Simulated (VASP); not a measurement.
# SrSi (Cmcm) in VASP: single point with LDA

Aim: the single point of SrSi with LDA.

All numbers are computed with VASP 6.6.1; they aren't measurements. Logs are shortened: lines on timing, memory, paths and dates and some standing lists are left out, and cuts for length are marked.

## Step 1: The cell of the first run

Symmetry: Cmcm, No. 63, orthorhombic system. The conventional cell has a = 4.699 Å, b = 11.127 Å, c = 3.964 Å, α = 90.00°, β = 90.00°, γ = 90.00°. Within 4.2 Å of Sr (site symmetry m2m) lie 7 Si at 3.19 to 3.29 Å and 8 Sr at 3.69 to 3.96 Å. Within 3.3 Å of Si (site symmetry m2m) lie 2 Si at 2.44 Å and 7 Sr at 3.19 to 3.29 Å.

## Step 2: Single point, LDA

File INCAR:

```
SYSTEM = SrSi
PREC = Accurate
ENCUT = 500
EDIFF = 1E-6
ISMEAR = 0
SIGMA = 0.1
LREAL = .False.
LASPH = .True.
NELM = 120
ALGO = Normal
ISIF = 2
LWAVE = .False.
LCHARG = .False.
NBANDS = 22
GGA_COMPAT = .False.
```

File KPOINTS:

```
Automatic mesh
0
Gamma
  10 10 10
  0 0 0
```

File POSCAR:

```
SrSi
1.0
    2.3493044888     -5.5637163418      0.0000000000
    2.3493044888      5.5637163418      0.0000000000
    0.0000000000      0.0000000000      3.9639160752
Sr Si
2 2
Direct
    0.6400448244      0.3599551756      0.2500000000
    0.3599551756      0.6400448244      0.7500000000
    0.9357164084      0.0642835916      0.2500000000
    0.0642835916      0.9357164084      0.7500000000
```

Potentials or basis: VASP PAW LDA potentials, release 64 (Sr_sv, Si).

Run with:

```sh
$ cat potpaw_LDA.64/Sr_sv/POTCAR potpaw_LDA.64/Si/POTCAR > POTCAR
$ mpirun -np 1 vasp_std > vasp.out
```

OUTCAR:

```text
SYSTEM = SrSi
   PREC = Accurate
   ENCUT = 500
   EDIFF = 1E-6
   ISMEAR = 0
   LREAL = .False.
   LASPH = .True.
   NELM = 120
   ISIF = 2

 ion  position               nearest neighbor table
   1  0.640  0.360  0.250-   4 3.19   4 3.19   4 3.19   4 3.19   3 3.27   3 3.27   3 3.29   2 3.69
                             2 3.69   2 3.93   2 3.93   2 3.93   2 3.93
   2  0.360  0.640  0.750-   3 3.19   3 3.19   3 3.19   3 3.19   4 3.27   4 3.27   4 3.29   1 3.69
                             1 3.69   1 3.93   1 3.93   1 3.93   1 3.93
   3  0.936  0.064  0.250-   4 2.44   4 2.44   2 3.19   2 3.19   2 3.19   2 3.19   1 3.27   1 3.27
                             1 3.29
   4  0.064  0.936  0.750-   3 2.44   3 2.44   1 3.19   1 3.19   1 3.19   1 3.19   2 3.27   2 3.27
                             2 3.29

  LATTYP: Found a base centered orthorhombic cell.
 ALAT       =     4.6986089776
 B/A-ratio  =     2.3682397783
 C/A-ratio  =     0.8436360834

  Lattice vectors:

 A1 = (   2.3493044888,  -5.5637163418,   0.0000000000)
 A2 = (   2.3493044888,   5.5637163418,   0.0000000000)
 A3 = (   0.0000000000,   0.0000000000,   3.9639160752)

Analysis of symmetry for initial positions (statically):
=====================================================================
 Subroutine PRICEL returns:
 Original cell was already a primitive cell.

 Routine SETGRP: Setting up the symmetry group for a
 base centered orthorhombic supercell.

 Subroutine GETGRP returns: Found  8 space group operations
 (whereof  4 operations were pure point group operations)
 out of a pool of  8 trial point group operations.

The static configuration has the point symmetry C_2h.
 The point group associated with its full space group is D_2h.

Analysis of symmetry for dynamics (positions and initial velocities):
=====================================================================
 Subroutine PRICEL returns:
 Original cell was already a primitive cell.

 Routine SETGRP: Setting up the symmetry group for a
 base centered orthorhombic supercell.

 Subroutine GETGRP returns: Found  8 space group operations
 (whereof  4 operations were pure point group operations)
 out of a pool of  8 trial point group operations.

The dynamic configuration has the point symmetry C_2h.
 The point group associated with its full space group is D_2h.

 Subroutine INISYM returns: Found  8 space group operations
 (whereof  4 operations are pure point group operations),
 and found     1 'primitive' translations

----------------------------------------------------------------------------------------

                                     Primitive cell

  volume of cell :     103.6236

  direct lattice vectors                    reciprocal lattice vectors
     2.349304489 -5.563716342  0.000000000     0.212828947 -0.089867989  0.000000000
     2.349304489  5.563716342  0.000000000     0.212828947  0.089867989  0.000000000
     0.000000000  0.000000000  3.963916075     0.000000000  0.000000000  0.252275775

  length of vectors
     6.039384995  6.039384995  3.963916075     0.231024709  0.231024709  0.252275775

  position of ions in fractional coordinates (direct lattice)
     0.640044824  0.359955176  0.250000000
     0.359955176  0.640044824  0.750000000
     0.935716408  0.064283592  0.250000000
     0.064283592  0.935716408  0.750000000

  ion indices of the primitive-cell ions
   primitive index   ion index
                 1           1
                 2           2
                 3           3
                 4           4

----------------------------------------------------------------------------------------

 KPOINTS: Automatic mesh

Automatic generation of k-mesh.
 Grid dimensions read from file:
 generate k-points for:   10   10   10

 Generating k-lattice:

  Cartesian coordinates                     Fractional coordinates (reciprocal lattice)
     0.021282895 -0.008986799  0.000000000     0.100000000  0.000000000  0.000000000
     0.021282895  0.008986799  0.000000000     0.000000000  0.100000000  0.000000000
     0.000000000  0.000000000  0.025227578     0.000000000  0.000000000  0.100000000

  Length of vectors
     0.023102471  0.023102471  0.025227578

  Shift w.r.t. Gamma in fractional coordinates (k-lattice)
     0.000000000  0.000000000  0.000000000

 Subroutine IBZKPT returns following result:
 ===========================================

 Found    186 irreducible k-points:

 Following reciprocal coordinates:
            Coordinates               Weight
  0.000000  0.000000  0.000000      1.000000
  0.100000 -0.000000  0.000000      4.000000
  0.200000 -0.000000  0.000000      4.000000
  0.300000  0.000000  0.000000      4.000000
  0.400000  0.000000  0.000000      4.000000
  0.500000  0.000000  0.000000      2.000000
[... 16 lines left out ...]
  0.300000  0.300000  0.000000      2.000000
  0.400000  0.300000  0.000000      4.000000
 [... further k-points ...]
   k-points           NKPTS =    186   k-points in BZ     NKDIM =    186   number of bands    NBANDS=     22
   number of dos      NEDOS =    301   number of ions     NIONS =      4
   total plane-waves  NPLWV =  69120
   dimension x,y,z NGX =    48 NGY =   48 NGZ =   30
   dimension x,y,z NGXF=    96 NGYF=   96 NGZF=   60
   ions per type =               2   2
   NGX,Y,Z   is equivalent  to a cutoff of  13.21, 13.21, 12.58 a.u.
   NGXF,Y,Z  is equivalent  to a cutoff of  26.43, 26.43, 25.16 a.u.
 SYSTEM =  SrSi
   PREC   = accura    normal or accurate (medium, high low for compatibility)
   ISTART =      0    job   : 0-new  1-cont  2-samecut
   ICHARG =      2    charge: 1-file 2-atom 10-const
   ISPIN  =      1    spin polarized calculation?
   LNONCOLLINEAR =      F non collinear calculations
   LSORBIT =      F    spin-orbit coupling
   LASPH  =      T    aspherical Exc in radial PAW
   ENCUT  =  500.0 eV  36.75 Ry    6.06 a.u.  11.01 11.01  7.23*2*pi/ulx,y,z
   NELM   =    120;   NELMIN=  2; NELMDL= -5     # of ELM steps
   EDIFF  = 0.1E-05   stopping-criterion for ELM
   LREAL  =      F    real-space projection
   EDIFFG = 0.1E-04   stopping-criterion for IOM
   NSW    =      0    number of steps for IOM
   IBRION =     -1    ionic relax: 0-MD 1-quasi-New 2-CG
   NFREE  =      0    steps in history (QN), initial steepest desc. (CG)
   ISIF   =      2    stress and relaxation
   ISYM   =      2    0-nonsym 1-usesym 2-fastsym
   POTIM  = 0.5000    time-step for ionic-motion
   TEBEG  =    0.0;   TEEND  =   0.0 temperature during run
   PSTRESS=    0.0 pullay stress
   NELECT =      28.0000    total number of electrons
   NUPDOWN=      -1.0000    fix difference up-down
   EMIN   =  10.00;   EMAX   =-10.00  energy-range for DOS
   EFERMI =   0.00;   METHOD = LEGACY
   ISMEAR =     0;   SIGMA  =   0.10  broadening in eV -4-tet -1-fermi 0-gaus
   EFERMI_NEDOS =   21; number of points for ismear=-14 and -15
   IALGO  =     38    algorithm
   IMIX   =      4    mixing-type and parameters
     AMIX     =   0.40;   BMIX     =  1.00
     AMIX_MAG =   1.60;   BMIX_MAG =  1.00
  volume/ion in A,a.u.               =      25.91       174.82
  Fermi-wavevector in a.u.,A,eV,Ry     =   1.058379  2.000047 15.240789  1.120166
  Thomas-Fermi vector in A             =   2.193686
   LORBIT       =      0    0 simple, 1 ext, 2 COOP (PROOUT), +10 PAW based schemes
   GGA     = CA    functional components
   LHFCALC =     F    Hartree Fock is set to
   AEXX    =    0.0000 exact exchange contribution
   IVDW    =     0    specifies the selected vdW correction
   LEPSILON=     F    determine dielectric tensor
   LRPA    =     F    only Hartree local field effects (RPA)
 non-spin polarized calculation
 Gauss-broadening in eV      SIGMA  =   0.10
  energy-cutoff  :      500.00
  volume of cell :      103.62
 maximum number of plane-waves:      2672
 NGX is ok and might be reduce to    48

 number of electron      28.0000000 magnetization

 Free energy of the ion-electron system (eV)
  ---------------------------------------------------
  ext. energy  EPLUGINS =         0.00000000
  ---------------------------------------------------
  free energy    TOTEN  =       -17.91737190 eV

  energy without entropy =      -17.90836979  energy(sigma->0) =      -17.91287084

 E-fermi :   4.4135     XC(G=0):  -9.5406

 val. band max:        4.4125907861   @ k =   0.1000  -0.0000   0.3000
 cond. band min:       4.4231658418   @ k =   0.1000  -0.0000   0.5000
 fundamental gap:      0.0105750558
 Fermi energy:         4.4135498188

 k-point     1 :       0.0000    0.0000    0.0000
  band No.  band energies     occupation
      1     -30.7692      2.00000
      2     -30.7029      2.00000
      3     -13.2241      2.00000
      4     -12.9860      2.00000
      5     -12.9050      2.00000
      6     -12.8792      2.00000
[... 14 lines left out ...]
     21       8.4138      0.00000
     22       8.5245      0.00000

 k-point     2 :       0.1000   -0.0000    0.0000
  band No.  band energies     occupation
      1     -30.7678      2.00000
      2     -30.7039      2.00000
      3     -13.2194      2.00000
      4     -12.9982      2.00000
      5     -12.9138      2.00000
      6     -12.8752      2.00000
[... 14 lines left out ...]
     21       8.5588      0.00000
     22       8.5912      0.00000

 k-point     3 :       0.2000   -0.0000    0.0000
  band No.  band energies     occupation
      1     -30.7640      2.00000
      2     -30.7069      2.00000
      3     -13.2089      2.00000
      4     -13.0336      2.00000
      5     -12.9292      2.00000
      6     -12.8639      2.00000
[... 14 lines left out ...]
     21       8.3763      0.00000
     22       9.2452      0.00000
[... 476 lines left out ...]
 k-point    23 :       0.3000    0.3000    0.0000
  band No.  band energies     occupation
      1     -30.7462      2.00000
      2     -30.7226      2.00000
      3     -13.2332      2.00000
      4     -13.0227      2.00000
      5     -12.9872      2.00000
      6     -12.8121      2.00000
[... 14 lines left out ...]
     21       8.7239      0.00000
     22       9.0692      0.00000

 k-point    24 :       0.4000    0.3000    0.0000
  band No.  band energies     occupation
      1     -30.7432      2.00000
      2     -30.7265      2.00000
      3     -13.2104      2.00000
      4     -13.0183      2.00000
      5     -12.9608      2.00000
      6     -12.8039      2.00000
[... 14 lines left out ...]
     21       8.8107      0.00000
     22       8.8523      0.00000

 [... further k-points ...]
[... 5 lines left out ...]
  --------------------------------------------------------------------------------------
  -------------------------------------------------------------------------------------
  Total        0.0940799      0.0677844      0.0681040      0.0000000      0.0000000      0.0000000
  in kB        1.4546174      1.0480487      1.0529912      0.0000000      0.0000000      0.0000000
  external PRESSURE =       1.1852191 kB  Pullay stress =       0.0000000 kB

 VOLUME and BASIS-vectors are now :
 -----------------------------------------------------------------------------
  energy-cutoff  :      500.00
  volume of cell :      103.62
      direct lattice vectors                 reciprocal lattice vectors
     2.349304489 -5.563716342  0.000000000     0.212828947 -0.089867989  0.000000000
     2.349304489  5.563716342  0.000000000     0.212828947  0.089867989  0.000000000
     0.000000000  0.000000000  3.963916075     0.000000000  0.000000000  0.252275775

 POSITION                                       TOTAL-FORCE (eV/Angst)
 -----------------------------------------------------------------------------------
      2.34930     -1.55834      0.99098         0.000000     -0.013382      0.000000
      2.34930      1.55834      2.97294         0.000000      0.013382     -0.000000
      2.34930     -4.84841      0.99098         0.000000     -0.008896     -0.000000
      2.34930      4.84841      2.97294         0.000000      0.008896     -0.000000
 -----------------------------------------------------------------------------------
    total drift:                                0.000000      0.000000      0.000000

  FREE ENERGIE OF THE ION-ELECTRON SYSTEM (eV)
  ---------------------------------------------------
  free  energy   TOTEN  =       -17.9173718991 eV

  energy  without entropy=      -17.9083697889  energy(sigma->0) =      -17.91287084
```

It took 7.2 min on 1 thread of Intel Xeon 8481C, shared host; peak memory 0.47 GiB.

What came out:

```
Free energy            : -17.9174 eV
Pressure               : 0.1 GPa
Largest force          : 0.013 eV/Å
Band gap on the k mesh : zero (bands 14 and 15 overlap by 0.64 eV)
```

Forces on the atoms (eV/Å):
```
Sr   0.000 -0.013  0.000
Sr   0.000  0.013  0.000
Si   0.000 -0.009  0.000
Si   0.000  0.009  0.000
```

Levels at points of the mesh, in eV from the Fermi level:
```tsv
k point	band 11	band 12	band 13	band 14	band 15	band 16	band 17	band 18
(0.00, 0.00, 0.00)	-2.22	-2.16	-1.76	-0.51	1.11	1.22	2.78	3.02
(0.50, 0.00, 0.00)	-3.53	-2.10	-1.87	-0.80	1.08	1.49	1.71	3.31
(0.50, 0.50, 0.00)	-2.00	-1.86	-1.09	-0.21	-0.14	2.10	2.12	2.21
(0.00, 0.00, 0.50)	-2.38	-2.38	-1.51	-1.51	-0.04	-0.04	3.00	3.00
(0.50, 0.00, 0.50)	-2.54	-2.54	-1.53	-1.53	0.52	0.52	3.70	3.70
(0.50, 0.50, 0.50)	-3.03	-3.03	-1.17	-1.17	1.10	1.10	2.21	2.21
```
